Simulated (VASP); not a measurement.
Here is a VASP 6.6.1 calculation.

The input INCAR:

```
PREC = Accurate ; ENCUT = 520
EDIFF = 1E-6 ; ISMEAR = -1
SIGMA = 0.01 ; LREAL = Auto
LASPH = True ; NELM = 120
ALGO = Normal ; ISIF = 2
LWAVE = False ; LCHARG = False
GGA = PE ; NBANDS = 85
GGA_COMPAT = False
```

File KPOINTS:

```
Automatic mesh
0
Gamma
  1 1 1
  0.25 0.25 0.25
```

Contents of POSCAR:

```
B17N15
1.0
   -3.6241103800      3.6241103800     -3.6241103800
    3.6241103800      3.6241103800      3.6241103800
    3.6241103800     -3.6241103800     -3.6241103800
B N
17 15
Direct
   -0.0013537118      0.0030933310      0.0012234078
   -0.0019565378      0.2503897090      0.7482484822
    0.0022351053      0.5048939430      0.5030062501
    0.0028340928      0.7527920773      0.2506455047
    0.2504514461      0.0004218876      0.7454740004
    0.2344959038      0.2504583761      0.4907370243
    0.2459659194      0.4977008799      0.2485407992
    0.2531099553      0.7486024329      0.0012240757
    0.5005080385     -0.0155162338      0.4907233649
    0.5003840791      0.2503256974      0.2176598882
    0.5004110724      0.5003393666     -0.0045755437
    0.5004299986      0.7480235543      0.7482609924
    0.7477599231     -0.0040911360      0.2485291400
    0.7503817055      0.2503822454     -0.0045261853
    0.7664488596      0.5163844274      0.7567025958
    0.7548980701      0.7521590674      0.5030054740
    0.5004058994      0.2504011354      0.5360775813
   -0.0084968151     -0.0023976345      0.2451269840
   -0.0009554494      0.2503848788     -0.0001690218
    0.0093681168      0.5065313663      0.7540518975
    0.0017923761      0.7517602263      0.5012138483
    0.2520013866      0.0019934705      0.0041400507
    0.2484177175      0.2503807806      0.7528620513
    0.2443000068      0.5032196150      0.4979517557
    0.2476441928      0.7414605191      0.2451275353
    0.5004161710     -0.0015987162      0.7528529690
    0.5003961194      0.4987374050      0.2525756304
    0.5004132953      0.7490123083     -0.0001474671
    0.7532425166     -0.0057728448      0.4979163009
    0.7488255631      0.2503932606      0.2525796389
    0.7524138629      0.5023758709      0.0048289095
    0.7565500221      0.7593198100      0.7540659377
```

Potentials or basis: VASP PAW PBE potentials, release 64 (B, N).

The run is started by

```bash
$ cat potpaw_PBE.64/B/POTCAR potpaw_PBE.64/N/POTCAR > POTCAR
$ mpirun -np 1 vasp_std > vasp.out
```

Problem. What does it give for the pressure?

Solution. 10.1 GPa.

Problem. What does it give for the band gap on the k mesh?

Solution. 1.14 eV.

Problem. Predict the largest force.

Solution. 0.029 eV/Å.

Forces on the atoms (eV/Å):
```
B   -0.007  0.015 -0.008
B   -0.001  0.001 -0.003
B   -0.006 -0.016  0.018
B   -0.002 -0.003  0.002
B    0.012 -0.006 -0.012
B    0.006 -0.018  0.018
B   -0.017  0.006 -0.007
B    0.009  0.018  0.007
B   -0.020 -0.020 -0.005
B    0.012 -0.002 -0.009
B    0.008 -0.013 -0.015
B    0.001  0.000  0.000
B    0.012  0.005  0.019
B    0.011 -0.008 -0.005
B    0.008  0.008 -0.001
B   -0.018 -0.013  0.006
B   -0.005  0.015 -0.002
N    0.002  0.009 -0.018
N    0.002  0.001 -0.006
N    0.002 -0.017  0.005
N   -0.002 -0.003  0.002
N   -0.016 -0.019  0.008
N   -0.006  0.010  0.013
N   -0.010  0.000 -0.015
N    0.019  0.008 -0.003
N   -0.011  0.009  0.004
N    0.015  0.019  0.013
N    0.003  0.005  0.001
N    0.021  0.001  0.009
N   -0.015  0.012 -0.015
N   -0.002  0.011  0.002
N   -0.006 -0.013 -0.003
```

Caveat: the k points lie up to 1.23 Å⁻¹ apart, too coarse for converged energies, forces and pressures.

The PBE single point behind this (32 atoms in its input) took 95 s of wall time on one MPI rank of Intel Xeon 8481C. The host was shared, so the time is rough.
